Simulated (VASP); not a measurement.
# Ni (Fm-3m) in VASP: further runs

Runs on Ni. Level: LDA. Tasks: single point.

Program: VASP 6.6.1. These are calculated values, not measurements. Logs are shortened: lines on timing, memory, paths and dates and some standing lists are left out, and cuts for length are marked.

### 1 The cell of the first run

It takes space group Fm-3m (No. 225, cubic). Conventional cell: a = 3.421 Å, b = 3.421 Å, c = 3.421 Å, α = 90.00°, β = 90.00°, γ = 90.00°. Within 3.2 Å of Ni (site symmetry m-3m) lie 12 Ni at 2.42 Å.

### 2 Single point, LDA

File INCAR:

```
  PREC = Accurate
  ENCUT = 520
  EDIFF = 1E-6
  ISMEAR = -1
  SIGMA = 0.1
  LREAL = F
  LASPH = T
  NELM = 60
  ALGO = Normal
  ISIF = 2
  LWAVE = F
  LCHARG = F
  GGA = CA
  NBANDS = 11
```

File KPOINTS:

```
Automatic mesh
0
Gamma
  16 16 16
```

File POSCAR:

```
Ni
1.0
    0.0000000000      1.7104399105      1.7104399105
    1.7104399105      0.0000000000      1.7104399105
    1.7104399105      1.7104399105      0.0000000000
Ni
1
Direct
    0.0000000000      0.0000000000      0.0000000000
```

Potentials or basis: VASP PAW LDA potentials, release 64 (Ni).

Launch:

```bash
$ cat potpaw_LDA.64/Ni/POTCAR > POTCAR
$ mpirun -np 1 vasp_std > vasp.out
```

OUTCAR:

```text
PREC = Accurate
   ENCUT = 520
   EDIFF = 1E-6
   ISMEAR = -1
   LREAL = F
   LASPH = T
   NELM = 60
   ISIF = 2
   GGA = CA

 ion  position               nearest neighbor table
   1  0.000  0.000  0.000-

  LATTYP: Found a face centered cubic cell.
 ALAT       =     3.4208798210

  Lattice vectors:

 A1 = (   0.0000000000,   1.7104399105,   1.7104399105)
 A2 = (   1.7104399105,   0.0000000000,   1.7104399105)
 A3 = (   1.7104399105,   1.7104399105,   0.0000000000)

Analysis of symmetry for initial positions (statically):
=====================================================================
 Subroutine PRICEL returns:
 Original cell was already a primitive cell.

 Routine SETGRP: Setting up the symmetry group for a
 face centered cubic supercell.

 Subroutine GETGRP returns: Found 48 space group operations
 (whereof 48 operations were pure point group operations)
 out of a pool of 48 trial point group operations.

The static configuration has the point symmetry O_h .

Analysis of symmetry for dynamics (positions and initial velocities):
=====================================================================
 Subroutine PRICEL returns:
 Original cell was already a primitive cell.

 Routine SETGRP: Setting up the symmetry group for a
 face centered cubic supercell.

 Subroutine GETGRP returns: Found 48 space group operations
 (whereof 48 operations were pure point group operations)
 out of a pool of 48 trial point group operations.

The dynamic configuration has the point symmetry O_h .

 Subroutine INISYM returns: Found 48 space group operations
 (whereof 48 operations are pure point group operations),
 and found     1 'primitive' translations

----------------------------------------------------------------------------------------

                                     Primitive cell

  volume of cell :      10.0081

  direct lattice vectors                    reciprocal lattice vectors
     0.000000000  1.710439911  1.710439911    -0.292322459  0.292322459  0.292322459
     1.710439911  0.000000000  1.710439911     0.292322459 -0.292322459  0.292322459
     1.710439911  1.710439911  0.000000000     0.292322459  0.292322459 -0.292322459

  length of vectors
     2.418927319  2.418927319  2.418927319     0.506317351  0.506317351  0.506317351

  position of ions in fractional coordinates (direct lattice)
     0.000000000  0.000000000  0.000000000

  ion indices of the primitive-cell ions
   primitive index   ion index
                 1           1

----------------------------------------------------------------------------------------

 KPOINTS: Automatic mesh

Automatic generation of k-mesh.
 Grid dimensions read from file:
 generate k-points for:   16   16   16

 Generating k-lattice:

  Cartesian coordinates                     Fractional coordinates (reciprocal lattice)
    -0.018270154  0.018270154  0.018270154     0.062500000  0.000000000  0.000000000
     0.018270154 -0.018270154  0.018270154     0.000000000  0.062500000  0.000000000
     0.018270154  0.018270154 -0.018270154     0.000000000  0.000000000  0.062500000

  Length of vectors
     0.031644834  0.031644834  0.031644834

  Shift w.r.t. Gamma in fractional coordinates (k-lattice)
     0.000000000  0.000000000  0.000000000

 Subroutine IBZKPT returns following result:
 ===========================================

 Found    145 irreducible k-points:

 Following reciprocal coordinates:
            Coordinates               Weight
  0.000000  0.000000  0.000000      1.000000
  0.062500  0.000000  0.000000      8.000000
  0.125000  0.000000  0.000000      8.000000
  0.187500  0.000000  0.000000      8.000000
  0.250000  0.000000  0.000000      8.000000
  0.312500  0.000000  0.000000      8.000000
[... 16 lines left out ...]
 -0.125000  0.062500  0.000000     24.000000
 -0.062500  0.062500  0.000000     12.000000
 [... further k-points ...]
   k-points           NKPTS =    145   k-points in BZ     NKDIM =    145   number of bands    NBANDS=     11
   number of dos      NEDOS =    301   number of ions     NIONS =      1
   total plane-waves  NPLWV =   5832
   dimension x,y,z NGX =    18 NGY =   18 NGZ =   18
   dimension x,y,z NGXF=    36 NGYF=   36 NGZF=   36
   ions per type =               1
   NGX,Y,Z   is equivalent  to a cutoff of  12.37, 12.37, 12.37 a.u.
   NGXF,Y,Z  is equivalent  to a cutoff of  24.74, 24.74, 24.74 a.u.
 SYSTEM =  unknown system
   PREC   = accura    normal or accurate (medium, high low for compatibility)
   ISTART =      0    job   : 0-new  1-cont  2-samecut
   ICHARG =      2    charge: 1-file 2-atom 10-const
   ISPIN  =      1    spin polarized calculation?
   LNONCOLLINEAR =      F non collinear calculations
   LSORBIT =      F    spin-orbit coupling
   LASPH  =      T    aspherical Exc in radial PAW
   ENCUT  =  520.0 eV  38.22 Ry    6.18 a.u.   4.50  4.50  4.50*2*pi/ulx,y,z
   NELM   =     60;   NELMIN=  2; NELMDL= -5     # of ELM steps
   EDIFF  = 0.1E-05   stopping-criterion for ELM
   LREAL  =      F    real-space projection
   EDIFFG = 0.1E-04   stopping-criterion for IOM
   NSW    =      0    number of steps for IOM
   IBRION =     -1    ionic relax: 0-MD 1-quasi-New 2-CG
   NFREE  =      0    steps in history (QN), initial steepest desc. (CG)
   ISIF   =      2    stress and relaxation
   ISYM   =      2    0-nonsym 1-usesym 2-fastsym
   POTIM  = 0.5000    time-step for ionic-motion
   TEBEG  =    0.0;   TEEND  =   0.0 temperature during run
   PSTRESS=    0.0 pullay stress
   NELECT =      10.0000    total number of electrons
   NUPDOWN=      -1.0000    fix difference up-down
   EMIN   =  10.00;   EMAX   =-10.00  energy-range for DOS
   EFERMI =   0.00;   METHOD = LEGACY
   ISMEAR =    -1;   SIGMA  =   0.10  broadening in eV -4-tet -1-fermi 0-gaus
   EFERMI_NEDOS =   21; number of points for ismear=-14 and -15
   IALGO  =     38    algorithm
   IMIX   =      4    mixing-type and parameters
     AMIX     =   0.40;   BMIX     =  1.00
     AMIX_MAG =   1.60;   BMIX_MAG =  1.00
  volume/ion in A,a.u.               =      10.01        67.54
  Fermi-wavevector in a.u.,A,eV,Ry     =   1.636655  3.092829 36.445082  2.678638
  Thomas-Fermi vector in A             =   2.727925
   LORBIT       =      0    0 simple, 1 ext, 2 COOP (PROOUT), +10 PAW based schemes
   GGA     = CA    functional components
   LHFCALC =     F    Hartree Fock is set to
   AEXX    =    0.0000 exact exchange contribution
   IVDW    =     0    specifies the selected vdW correction
   LEPSILON=     F    determine dielectric tensor
   LRPA    =     F    only Hartree local field effects (RPA)
 non-spin polarized calculation
  energy-cutoff  :      520.00
  volume of cell :       10.01
 maximum number of plane-waves:       290
 NGX is ok and might be reduce to    18
   NGX =  9   NGY =  9   NGZ =  9

 number of electron      10.0000000 magnetization

 number of electron       9.9999991 magnetization

 Free energy of the ion-electron system (eV)
  ---------------------------------------------------
  ext. energy  EPLUGINS =         0.00000000
  ---------------------------------------------------
  free energy    TOTEN  =        -6.58931949 eV

  energy without entropy =       -6.50412821  energy(sigma->0) =       -6.54672385

 E-fermi :  10.1515     XC(G=0): -14.1146

 val. band max:       10.1400547338   @ k =  -0.3750   0.3750   0.1250
 cond. band min:      10.1539162559   @ k =   0.3750   0.3125   0.0625
 fundamental gap:      0.0138615221
 Fermi energy:        10.1514993559

 k-point     1 :       0.0000    0.0000    0.0000
  band No.  band energies     occupation
      1       0.7149      2.00000
      2       8.0124      2.00000
      3       8.0124      2.00000
      4       8.0124      2.00000
      5       9.2887      1.99964
      6       9.2887      1.99964
      7      34.7422      0.00000
      8      39.1953      0.00000
      9      39.1953      0.00000
     10      39.1953      0.00000
     11      42.5359      0.00000

 k-point     2 :       0.0625    0.0000    0.0000
  band No.  band energies     occupation
      1       0.8778      2.00000
      2       7.9644      2.00000
      3       8.0519      2.00000
      4       8.0519      2.00000
      5       9.2713      1.99970
      6       9.2713      1.99970
      7      34.3313      0.00000
      8      37.3294      0.00000
      9      38.8817      0.00000
     10      38.8817      0.00000
     11      43.0140      0.00000

 k-point     3 :       0.1250    0.0000    0.0000
  band No.  band energies     occupation
      1       1.3566      2.00000
      2       7.8374      2.00000
      3       8.1502      2.00000
      4       8.1502      2.00000
      5       9.2389      1.99978
      6       9.2389      1.99978
      7      32.1638      0.00000
      8      35.9983      0.00000
      9      38.2697      0.00000
     10      38.2697      0.00000
     11      43.4746      0.00000

 k-point     4 :       0.1875    0.0000    0.0000
  band No.  band energies     occupation
      1       2.1172      2.00000
      2       7.6828      2.00000
      3       8.2420      2.00000
      4       8.2420      2.00000
      5       9.2548      1.99974
      6       9.2548      1.99974
      7      28.9498      0.00000
      8      35.5167      0.00000
      9      37.6768      0.00000
     10      37.6768      0.00000
     11      43.4907      0.00000
[... 239 lines left out ...]
 k-point    22 :      -0.1875    0.0625    0.0000
  band No.  band energies     occupation
      1       2.5539      2.00000
      2       7.5785      2.00000
      3       8.2611      2.00000
      4       8.3181      2.00000
      5       9.1014      1.99995
      6       9.4790      1.99760
      7      27.9588      0.00000
      8      33.3477      0.00000
      9      37.3934      0.00000
     10      39.7321      0.00000
     11      41.6340      0.00000

 k-point    23 :      -0.1250    0.0625    0.0000
  band No.  band energies     occupation
      1       1.7197      2.00000
      2       7.7289      2.00000
      3       8.2240      2.00000
      4       8.2262      2.00000
      5       9.1028      1.99994
      6       9.3524      1.99932
      7      31.2110      0.00000
      8      34.0243      0.00000
      9      37.7579      0.00000
     10      39.9774      0.00000
     11      41.8580      0.00000

 k-point    24 :      -0.0625    0.0625    0.0000
  band No.  band energies     occupation
      1       1.1460      2.00000
      2       7.8777      2.00000
      3       8.1092      2.00000
      4       8.1285      2.00000
      5       9.1887      1.99987
      6       9.3061      1.99957
      7      33.6016      0.00000
      8      35.5550      0.00000
      9      37.8398      0.00000
     10      39.8061      0.00000
     11      42.5962      0.00000

 [... further k-points ...]
[... 5 lines left out ...]
  --------------------------------------------------------------------------------------
  -------------------------------------------------------------------------------------
  Total        0.0042153      0.0042153      0.0042153      0.0000000      0.0000000      0.0000000
  in kB        0.6748223      0.6748223      0.6748223      0.0000000      0.0000000      0.0000000
  external PRESSURE =       0.6748223 kB  Pullay stress =       0.0000000 kB

 VOLUME and BASIS-vectors are now :
 -----------------------------------------------------------------------------
  energy-cutoff  :      520.00
  volume of cell :       10.01
      direct lattice vectors                 reciprocal lattice vectors
     0.000000000  1.710439911  1.710439911    -0.292322459  0.292322459  0.292322459
     1.710439911  0.000000000  1.710439911     0.292322459 -0.292322459  0.292322459
     1.710439911  1.710439911  0.000000000     0.292322459  0.292322459 -0.292322459

 POSITION                                       TOTAL-FORCE (eV/Angst)
 -----------------------------------------------------------------------------------
      0.00000      0.00000      0.00000         0.000000      0.000000      0.000000
 -----------------------------------------------------------------------------------
    total drift:                                0.000000     -0.000000     -0.000000

  FREE ENERGIE OF THE ION-ELECTRON SYSTEM (eV)
  ---------------------------------------------------
  free  energy   TOTEN  =        -6.5893194922 eV

  energy  without entropy=       -6.5041282139  energy(sigma->0) =       -6.54672385
```

Wall time 13 s (1 thread of Intel Xeon 6975P-C, shared host); peak memory 0.12 GiB.

What came out:

```yaml
Free_energy: -6.5893 eV
Pressure: 0.1 GPa
Band_gap_on_the_k_mesh: zero (band 5 reaches 10.32 eV, above the bottom of band 6 at 9.24 eV)
```

Caveat: the run has no spin polarisation.

### 3 Single point, LDA

File INCAR:

```
PREC     = Accurate       # precision mode
ENCUT    = 520            # plane-wave cutoff, eV
EDIFF    = 1E-7           # SCF threshold, eV
ISMEAR   = -1             # smearing method
SIGMA    = 0.1            # smearing width, eV
LREAL    = False          # projectors in reciprocal space
LASPH    = True           # aspherical terms in the spheres
NELM     = 60             # most SCF steps
ALGO     = Normal         # electronic algorithm
ISIF     = 2              # what is computed and relaxed
LWAVE    = False          # write WAVECAR
LCHARG   = False          # write CHGCAR
NBANDS   = 11             # bands
```

File KPOINTS:

```
regular mesh
0
Gamma
  26 26 26
```

POSCAR is that of step 2.

Potentials or basis: VASP PAW LDA potentials, release 64 (Ni).

Launch:

```bash
$ cat potpaw_LDA.64/Ni/POTCAR > POTCAR
$ mpirun -np 1 vasp_std > vasp.out
```

OUTCAR:

```text
PREC = Accurate
   ENCUT = 520
   EDIFF = 1E-7
   ISMEAR = -1
   LREAL = False
   LASPH = True
   NELM = 60
   ISIF = 2

 ion  position               nearest neighbor table
   1  0.000  0.000  0.000-

  LATTYP: Found a face centered cubic cell.
 ALAT       =     3.4208798210

  Lattice vectors:

 A1 = (   0.0000000000,   1.7104399105,   1.7104399105)
 A2 = (   1.7104399105,   0.0000000000,   1.7104399105)
 A3 = (   1.7104399105,   1.7104399105,   0.0000000000)

[... 515 lines left out ...]
     11      39.9431      0.00000

 [... further k-points ...]

------------------------ aborting loop because EDIFF is reached ----------------------------------------

  FORCE on cell =-STRESS in cart. coord.  units (eV):
  Direction    XX          YY          ZZ          XY          YZ          ZX
  --------------------------------------------------------------------------------------
  -------------------------------------------------------------------------------------
  Total       -0.0001393     -0.0001393     -0.0001393      0.0000000      0.0000000     -0.0000000
  in kB       -0.0222950     -0.0222950     -0.0222950      0.0000000      0.0000000     -0.0000000
  external PRESSURE =      -0.0222950 kB  Pullay stress =       0.0000000 kB

 VOLUME and BASIS-vectors are now :
 -----------------------------------------------------------------------------
  energy-cutoff  :      520.00
  volume of cell :       10.01
      direct lattice vectors                 reciprocal lattice vectors
     0.000000000  1.710439911  1.710439911    -0.292322459  0.292322459  0.292322459
     1.710439911  0.000000000  1.710439911     0.292322459 -0.292322459  0.292322459
     1.710439911  1.710439911  0.000000000     0.292322459  0.292322459 -0.292322459

 POSITION                                       TOTAL-FORCE (eV/Angst)
 -----------------------------------------------------------------------------------
      0.00000      0.00000      0.00000         0.000000     -0.000000     -0.000000
 -----------------------------------------------------------------------------------
    total drift:                                0.000000      0.000000     -0.000000

  FREE ENERGIE OF THE ION-ELECTRON SYSTEM (eV)
  ---------------------------------------------------
  free  energy   TOTEN  =        -6.5907384867 eV

  energy  without entropy=       -6.5081226428  energy(sigma->0) =       -6.54943056
```

OSZICAR:

```text
N       E                     dE             d eps       ncg     rms          rms(c)
DAV:   1     0.283575454420E+02    0.28358E+02   -0.49674E+03 11583   0.128E+03
DAV:   2    -0.675217134790E+01   -0.35110E+02   -0.33183E+02 11589   0.175E+02
DAV:   3    -0.771258363402E+01   -0.96041E+00   -0.95084E+00 12670   0.338E+01
DAV:   4    -0.772024379925E+01   -0.76602E-02   -0.76580E-02 12556   0.269E+00
DAV:   5    -0.772039762487E+01   -0.15383E-03   -0.15382E-03 12855   0.364E-01    0.109E+01
DAV:   6    -0.691542603753E+01    0.80497E+00   -0.14727E+01 13683   0.558E+01    0.553E+00
DAV:   7    -0.661577622926E+01    0.29965E+00   -0.23853E+00 13600   0.211E+01    0.201E+00
DAV:   8    -0.659301601023E+01    0.22760E-01   -0.29624E-02 16478   0.163E+00    0.533E-01
DAV:   9    -0.659073922032E+01    0.22768E-02   -0.17638E-03 16079   0.302E-01    0.457E-02
DAV:  10    -0.659073478682E+01    0.44335E-05   -0.38387E-05 16274   0.468E-02    0.338E-02
DAV:  11    -0.659073849677E+01   -0.37099E-05   -0.16309E-06 13911   0.149E-02    0.254E-03
DAV:  12    -0.659073848669E+01    0.10081E-07   -0.32518E-08  7478   0.154E-03
   1 F= -.65907385E+01 E0= -.65494306E+01  d E =-.826158E-01
```

It took 41 s on 1 thread of Intel Xeon 6975P-C, shared host; peak memory 0.16 GiB.

What came out:

| Property | Result |
| --- | --- |
| Free energy | -6.5907 eV |
| Pressure | 0.0 GPa |
| Band gap on the k mesh | zero (band 5 reaches 10.33 eV, above the bottom of band 6 at 9.24 eV) |

Caveat: the run has no spin polarisation. Spin polarisation is off, so any magnetic state and its effect on volume and gap are missing.

(Part 1 of 2 ends here.)
